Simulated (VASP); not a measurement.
# W12C in VASP: single point with PBE

Aim: the single point of W12C with PBE.

All numbers are computed with VASP 6.6.1; they aren't measurements. Logs are shortened: lines on timing, memory, paths and dates and some standing lists are left out, and cuts for length are marked.

### 1 The cell of the first run

The cell holds a slab with vacuum, 13 atoms: a = 5.514 Å, b = 5.514 Å, c = 19.856 Å, α = 90.00°, β = 90.00°, γ = 109.47°.

### 2 Single point, PBE

INCAR

```
SYSTEM = W12C
ALGO     = Normal         ! electronic algorithm
DIPOL    = 0.5 0.5 0.325
EDIFF    = 1E-6           ! SCF threshold, eV
ENCUT    = 520            ! plane-wave cutoff, eV
GGA      = PE             ! functional
IDIPOL   = 3            
ISIF     = 2              ! what is computed and relaxed
ISMEAR   = 0              ! smearing method
LASPH    = .True.         ! aspherical terms in the spheres
LCHARG   = .True.         ! write CHGCAR
LDIPOL   = .True.       
LELF     = .True.         ! ELF
LREAL    = .False.        ! projectors in reciprocal space
LVACPOTAV= .True.       
LVHAR    = .True.       
LWAVE    = .False.        ! write WAVECAR
NBANDS   = 98             ! bands
NELM     = 100            ! most SCF steps
PREC     = Accurate       ! precision mode
SIGMA    = 0.1            ! smearing width, eV
```

KPOINTS

```
k-points
0
Gamma
  5 5 1
  0 0 0
```

POSCAR

```
W12C
1.0
    5.5143287196      0.0000000000      0.0000000000
   -1.8381095732      5.1989589751      0.0000000000
    0.0000000000      0.0000000000     19.8562160745
W C
12 1
Direct
    0.2500000000      0.2500000000      0.2014482510
    0.2500000000      0.7500000000      0.2014482510
    0.7500000000      0.2500000000      0.2014482510
    0.7500000000      0.7500000000      0.2014482510
    0.0000000000      0.0000000000      0.3111437104
    0.0000000000      0.5000000000      0.3111437104
    0.5000000000      0.0000000000      0.3111437104
    0.5000000000      0.5000000000      0.3111437104
    0.2500000000      0.2500000000      0.4208362783
    0.2500000000      0.7500000000      0.4208362783
    0.7500000000      0.2500000000      0.4208362783
    0.7500000000      0.7500000000      0.4208362783
    0.3333333333      0.5000000000      0.4886577917
```

Potentials or basis: VASP PAW PBE potentials, release 64 (W_sv, C).

Started as:

```console
> cat potpaw_PBE.64/W_sv/POTCAR potpaw_PBE.64/C/POTCAR > POTCAR
> mpirun -np 1 vasp_std > vasp.out
```

OUTCAR:

```text
SYSTEM = W12C
   EDIFF = 1E-6
   ENCUT = 520
   GGA = PE
   ISIF = 2
   ISMEAR = 0
   LASPH = .True.
   LREAL = .False.
   NELM = 100
   PREC = Accurate

 ion  position               nearest neighbor table
   1  0.250  0.250  0.201-   5 2.70   8 2.70   3 2.76   3 2.76   2 2.76   2 2.76   7 3.13   6 3.13
                             4 3.18   4 3.18
   2  0.250  0.750  0.201-   6 2.70   7 2.70   4 2.76   4 2.76   1 2.76   1 2.76   5 3.13   8 3.13
                             3 3.18   3 3.18
   3  0.750  0.250  0.201-   6 2.70   7 2.70   1 2.76   1 2.76   4 2.76   4 2.76   5 3.13   8 3.13
                             2 3.18   2 3.18
   4  0.750  0.750  0.201-   5 2.70   8 2.70   2 2.76   2 2.76   3 2.76   3 2.76   7 3.13   6 3.13
                             1 3.18   1 3.18
   5  0.000  0.000  0.311-   9 2.70  12 2.70   1 2.70   4 2.70   7 2.76   7 2.76   6 2.76   6 2.76
                            11 3.13  10 3.13   3 3.13   2 3.13   8 3.18   8 3.18
   6  0.000  0.500  0.311-  10 2.70  11 2.70   2 2.70   3 2.70   8 2.76   8 2.76   5 2.76   5 2.76
                             9 3.13  12 3.13   1 3.13   4 3.13   7 3.18   7 3.18
   7  0.500  0.000  0.311-  10 2.70  11 2.70   2 2.70   3 2.70   5 2.76   5 2.76   8 2.76   8 2.76
                             9 3.13  12 3.13   1 3.13   4 3.13   6 3.18   6 3.18
   8  0.500  0.500  0.311-   9 2.70  12 2.70   1 2.70   4 2.70   6 2.76   6 2.76   7 2.76   7 2.76
                            11 3.13  10 3.13   3 3.13   2 3.13   5 3.18   5 3.18
   9  0.250  0.250  0.421-  13 1.87   8 2.70   5 2.70  11 2.76  11 2.76  10 2.76  10 2.76   6 3.13
                             7 3.13  12 3.18  12 3.18
  10  0.250  0.750  0.421-  13 2.09   7 2.70   6 2.70  12 2.76  12 2.76   9 2.76   9 2.76   8 3.13
                             5 3.13  11 3.18  11 3.18
  11  0.750  0.250  0.421-   6 2.70   7 2.70   9 2.76   9 2.76  12 2.76  12 2.76   5 3.13   8 3.13
                            10 3.18  10 3.18
  12  0.750  0.750  0.421-  13 2.62   8 2.70   5 2.70  10 2.76  10 2.76  11 2.76  11 2.76   6 3.13
                             7 3.13   9 3.18   9 3.18
  13  0.333  0.500  0.489-   9 1.87  10 2.09  12 2.62

  LATTYP: Found a base centered orthorhombic cell.
 ALAT       =     6.3673983413
 B/A-ratio  =     1.4142135624
 C/A-ratio  =     3.1184190167

  Lattice vectors:

 A1 = (   5.5143287196,   0.0000000000,   0.0000000000)
 A2 = (  -1.8381095732,   5.1989589751,   0.0000000000)
 A3 = (   0.0000000000,   0.0000000000,  19.8562160745)

Analysis of symmetry for initial positions (statically):
=====================================================================
 Subroutine PRICEL returns:
 Original cell was already a primitive cell.

 Routine SETGRP: Setting up the symmetry group for a
 base centered orthorhombic supercell.

 Subroutine GETGRP returns: Found  1 space group operations
 (whereof  1 operations were pure point group operations)
 out of a pool of  8 trial point group operations.

The static configuration has the point symmetry C_1 .

Analysis of symmetry for dynamics (positions and initial velocities):
=====================================================================
 Subroutine PRICEL returns:
 Original cell was already a primitive cell.

 Routine SETGRP: Setting up the symmetry group for a
 base centered orthorhombic supercell.

 Subroutine GETGRP returns: Found  1 space group operations
 (whereof  1 operations were pure point group operations)
 out of a pool of  8 trial point group operations.

The dynamic configuration has the point symmetry C_1 .

 Subroutine INISYM returns: Found  1 space group operations
 (whereof  1 operations are pure point group operations),
 and found     1 'primitive' translations

----------------------------------------------------------------------------------------

                                     Primitive cell

  volume of cell :     569.2533

  direct lattice vectors                    reciprocal lattice vectors
     5.514328720  0.000000000  0.000000000     0.181345736  0.064115400  0.000000000
    -1.838109573  5.198958975  0.000000000     0.000000000  0.192346199  0.000000000
     0.000000000  0.000000000 19.856216075     0.000000000  0.000000000  0.050362063

  length of vectors
     5.514328720  5.514328720 19.856216075     0.192346199  0.192346199  0.050362063

  position of ions in fractional coordinates (direct lattice)
     0.250000000  0.250000000  0.201448251
     0.250000000  0.750000000  0.201448251
     0.750000000  0.250000000  0.201448251
[... 55 lines left out ...]
  0.000000  0.000000  0.000000      1.000000
  0.200000  0.000000  0.000000      2.000000
  0.000000  0.200000  0.000000      2.000000
  0.400000  0.000000  0.000000      2.000000
  0.000000  0.400000  0.000000      2.000000
  0.200000  0.200000  0.000000      2.000000
  0.400000  0.200000  0.000000      2.000000
  0.200000  0.400000  0.000000      2.000000
 -0.400000  0.200000  0.000000      2.000000
  0.200000 -0.400000  0.000000      2.000000
 -0.200000  0.200000  0.000000      2.000000
  0.400000  0.400000  0.000000      2.000000
 -0.400000  0.400000  0.000000      2.000000
   k-points           NKPTS =     13   k-points in BZ     NKDIM =     13   number of bands    NBANDS=     98
   number of dos      NEDOS =    301   number of ions     NIONS =     13
   total plane-waves  NPLWV = 264600
   dimension x,y,z NGX =    42 NGY =   42 NGZ =  150
   dimension x,y,z NGXF=    84 NGYF=   84 NGZF=  300
   ions per type =              12   1
   NGX,Y,Z   is equivalent  to a cutoff of  12.66, 12.66, 12.56 a.u.
   NGXF,Y,Z  is equivalent  to a cutoff of  25.32, 25.32, 25.12 a.u.
 SYSTEM =  W12C
   PREC   = accura    normal or accurate (medium, high low for compatibility)
   ISTART =      0    job   : 0-new  1-cont  2-samecut
   ICHARG =      2    charge: 1-file 2-atom 10-const
   ISPIN  =      1    spin polarized calculation?
   LNONCOLLINEAR =      F non collinear calculations
   LSORBIT =      F    spin-orbit coupling
   LASPH  =      T    aspherical Exc in radial PAW
   ENCUT  =  520.0 eV  38.22 Ry    6.18 a.u.  10.25 10.25 36.92*2*pi/ulx,y,z
   NELM   =    100;   NELMIN=  2; NELMDL= -5     # of ELM steps
   EDIFF  = 0.1E-05   stopping-criterion for ELM
   LREAL  =      F    real-space projection
   EDIFFG = 0.1E-04   stopping-criterion for IOM
   NSW    =      0    number of steps for IOM
   IBRION =     -1    ionic relax: 0-MD 1-quasi-New 2-CG
   NFREE  =      0    steps in history (QN), initial steepest desc. (CG)
   ISIF   =      2    stress and relaxation
   ISYM   =      2    0-nonsym 1-usesym 2-fastsym
   POTIM  = 0.5000    time-step for ionic-motion
   TEBEG  =    0.0;   TEEND  =   0.0 temperature during run
   PSTRESS=    0.0 pullay stress
   NELECT =     172.0000    total number of electrons
   NUPDOWN=      -1.0000    fix difference up-down
   EMIN   =  10.00;   EMAX   =-10.00  energy-range for DOS
   EFERMI =   0.00;   METHOD = LEGACY
   ISMEAR =     0;   SIGMA  =   0.10  broadening in eV -4-tet -1-fermi 0-gaus
   EFERMI_NEDOS =   21; number of points for ismear=-14 and -15
   IALGO  =     38    algorithm
   IMIX   =      4    mixing-type and parameters
     AMIX     =   0.40;   BMIX     =  1.00
     AMIX_MAG =   1.60;   BMIX_MAG =  1.00
  volume/ion in A,a.u.               =      43.79       295.50
  Fermi-wavevector in a.u.,A,eV,Ry     =   1.098540  2.075939 16.419371  1.206790
  Thomas-Fermi vector in A             =   2.234919
   LORBIT       =      0    0 simple, 1 ext, 2 COOP (PROOUT), +10 PAW based schemes
   GGA     = PE    functional components
   LHFCALC =     F    Hartree Fock is set to
   AEXX    =    0.0000 exact exchange contribution
   IVDW    =     0    specifies the selected vdW correction
   LEPSILON=     F    determine dielectric tensor
   LRPA    =     F    only Hartree local field effects (RPA)
 non-spin polarized calculation
 Gauss-broadening in eV      SIGMA  =   0.10
  energy-cutoff  :      520.00
  volume of cell :      569.25
 maximum number of plane-waves:     15340
 NGX is ok and might be reduce to    42

 dipolmoment           0.000000      0.000000     -2.191859 electrons x Angstroem

 number of electron     172.0000030 magnetization

 dipolmoment           0.000000      0.000000      0.101812 electrons x Angstroem

 Free energy of the ion-electron system (eV)
  ---------------------------------------------------
  ext. energy  EPLUGINS =         0.00000000
  ---------------------------------------------------
  free energy    TOTEN  =      -151.79186818 eV

  energy without entropy =     -151.74263960  energy(sigma->0) =     -151.76725389

 E-fermi :   0.5693     XC(G=0):  -5.7385

 val. band max:        0.5677375403   @ k =   0.2000  -0.4000   0.0000
 cond. band min:       0.6084651258   @ k =  -0.4000   0.2000   0.0000
 fundamental gap:      0.0407275855
 Fermi energy:         0.5692982304

 k-point     1 :       0.0000    0.0000    0.0000
  band No.  band energies     occupation
      1     -73.5539      2.00000
      2     -73.4727      2.00000
      3     -73.4682      2.00000
      4     -73.4585      2.00000
      5     -73.4455      2.00000
      6     -73.4092      2.00000
[... 1302 lines left out ...]
     97       1.8207      0.00000
     98       1.9299      0.00000

------------------------ aborting loop because EDIFF is reached ----------------------------------------

  FORCE on cell =-STRESS in cart. coord.  units (eV):
  Direction    XX          YY          ZZ          XY          YZ          ZX
  --------------------------------------------------------------------------------------
  -------------------------------------------------------------------------------------
  Total      -10.0080452     -8.5674818      4.4337859     -5.4249062      3.0535194      0.8024479
  in kB      -28.1678894    -24.1133883     12.4789996    -15.2685321      8.5942054      2.2585092
  external PRESSURE =     -13.2674260 kB  Pullay stress =       0.0000000 kB

 VOLUME and BASIS-vectors are now :
 -----------------------------------------------------------------------------
  energy-cutoff  :      520.00
  volume of cell :      569.25
      direct lattice vectors                 reciprocal lattice vectors
     5.514328720  0.000000000  0.000000000     0.181345736  0.064115400  0.000000000
    -1.838109573  5.198958975  0.000000000     0.000000000  0.192346199  0.000000000
     0.000000000  0.000000000 19.856216075     0.000000000  0.000000000  0.050362063

 POSITION                                       TOTAL-FORCE (eV/Angst)
 -----------------------------------------------------------------------------------
      0.91905      1.29974      4.00000         0.045716     -0.091302     -0.013188
      0.00000      3.89922      4.00000        -0.057330      0.005157     -0.171941
      3.67622      1.29974      4.00000        -0.030972     -0.039679     -0.068865
      2.75716      3.89922      4.00000         0.060947      0.260318      0.108088
      0.00000      0.00000      6.17814        -0.213756     -0.519366     -0.814733
     -0.91905      2.59948      6.17814        -0.082346     -0.215084     -0.238238
      2.75716      0.00000      6.17814         0.103442      0.195940     -0.176465
      1.83811      2.59948      6.17814         0.098147      0.190674     -0.519676
      0.91905      1.29974      8.35622        -0.302944     -1.419789     -0.026816
      0.00000      3.89922      8.35622         0.169248     -0.046655      1.595411
      3.67622      1.29974      8.35622        -0.270811     -0.132296     -0.288832
      2.75716      3.89922      8.35622        -0.021789     -0.328025      0.511761
      0.91905      2.59948      9.70289         0.502447      2.140108      0.103494
 -----------------------------------------------------------------------------------
    total drift:                                0.000009     -0.000007      0.000896

  FREE ENERGIE OF THE ION-ELECTRON SYSTEM (eV)
  ---------------------------------------------------
  free  energy   TOTEN  =      -151.7918681827 eV

  energy  without entropy=     -151.7426396000  energy(sigma->0) =     -151.76725389

 vacuum level on the upper side and lower side of the slab         6.086         5.444
```

Run time: 24 min. Hardware: 1 thread of Intel Xeon 6975P-C (Granite Rapids), shared host; peak memory 0.85 GiB.

What came out:

```yaml
Free_energy: -151.7919 eV
Largest_force: 2.201 eV/Å
Band_gap_on_the_k_mesh: zero (bands 86 and 87 overlap by 1.38 eV)
```

Forces in eV/Å, atoms in the order of the input:
```
W    0.046 -0.091 -0.013
W   -0.057  0.005 -0.172
W   -0.031 -0.040 -0.069
W    0.061  0.260  0.108
W   -0.214 -0.519 -0.815
W   -0.082 -0.215 -0.238
W    0.103  0.196 -0.176
W    0.098  0.191 -0.520
W   -0.303 -1.420 -0.027
W    0.169 -0.047  1.595
W   -0.271 -0.132 -0.289
W   -0.022 -0.328  0.512
C    0.502  2.140  0.103
```

Caveat: spin-orbit coupling is left out, which moves the levels of the heavy elements.

The gap in the log of VASP goes by the Fermi energy; the results here count the filled bands.